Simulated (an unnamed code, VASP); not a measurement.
# BAs: VASP beside the unnamed code

The input INCAR:

```
SYSTEM = BAs
PREC = Accurate ; ENCUT = 520
EDIFF = 1E-6 ; ISMEAR = -1
SIGMA = 0.02 ; LREAL = .FALSE.
LASPH = .TRUE. ; NELM = 100
ALGO = Normal ; ISIF = 2
LWAVE = .FALSE. ; LCHARG = .FALSE.
GGA = PE ; NBANDS = 11
```

The input KPOINTS:

```
Automatic mesh
0
G
  10 10 10
  0 0 0
```

File POSCAR:

```
BAs
1.0
   -0.0159457840      2.3759218234      2.3759218234
    2.3759218234     -0.0159457840      2.3759218234
    2.3759218234      2.3759218234     -0.0159457840
B As
1 1
Direct
   -0.0002922511     -0.0002922511     -0.0002922511
    0.2502922511      0.2502922511      0.2502922511
```

Input for the unnamed code:

```yaml
crystal:
  lattice:
    - [-0.015945784, 2.3759218234, 2.3759218234]
    - [2.3759218234, -0.015945784, 2.3759218234]
    - [2.3759218234, 2.3759218234, -0.015945784]
  atoms:
    - { symbol: B, position: [-0.0002922511, -0.0002922511, -0.0002922511] }
    - { symbol: As, position: [0.2502922511, 0.2502922511, 0.2502922511] }
kpoints:
  mp_grid: { grid: [10, 10, 10] }
  band_path:
    path:
      - [0.0, 0.0, 0.0]
      - [-0.5, -0.5, 0.0]
      - [-0.375, -0.375, 0.25]
      - [-0.375, 0.0, 0.375]
      - [0.0, 0.0, 0.5]
      - [-0.5, -0.25, 0.25]
      - [0.0, 0.39974, 0.39974]
    npoints: 1
hamiltonian:
  xc: pbe
scf:
  occupations: { method: fermi_dirac, width: 0.02 }
  n_extra_bands: 4
output:
  forces: true
  stress: true
  eigenvalues: true
```

Change from the starting cell: shear_111 strain -1.0%.

Alike in both runs: task single point; functional PBE; k mesh 10 × 10 × 10; occupations fermi-dirac, width 0.02 eV; no spin polarisation.

|  | VASP | unnamed code |
| --- | --- | --- |
| version | VASP 6.6.1 | unnamed code |
| potentials or method | VASP PAW PBE potentials, release 64 (B, As) | plane waves, PAW |
| plane-wave cutoff (eV) | 520 | 420 |
| valence electrons in the cell | 8 | 18 |

VASP gave:

```
gap on the k mesh at the Fermi level (eV)                     : 1.11
pressure (GPa)                                                : 4.3
traceless stress, the component that is largest in VASP (GPa) : 1.04
rms of the force components (eV/Å)                            : 0.007
```

Question: Estimate the unnamed code's values.

Answer: gap on the k mesh at the Fermi level (eV): 1.12; pressure (GPa): 3.6; traceless stress, the component that is largest in VASP (GPa): 1.03; rms of the force components (eV/Å): 0.005.

Atom by atom the forces differ by 0.002 eV/Å (rms over components). With one functional, cell and mesh, what is left measures potentials, basis and numerics. VASP's potentials hold 8 valence electrons a cell and the unnamed code's 18, so a difference there can come from the potentials and not from the codes.

Cost of the runs:

|  | VASP | unnamed code |
| --- | --- | --- |
| wall time | not given | 1.3 s |
| run on | 1 core | 2 threads |
| processor | Intel Xeon Platinum 8488C (Sapphire Rapids) | not recorded |
| launch command | `mpirun -np 1 vasp_std > vasp.out` | `dft run input.yaml --threads 2 --pin off --max-ram 2211MiB --backend cpu --events-out ev --progress --plain --runs-dir out` |

Each time is that of a single run on a host shared with other jobs, which can slow it. A time includes anything else that the run computed. The unnamed code was a development build.
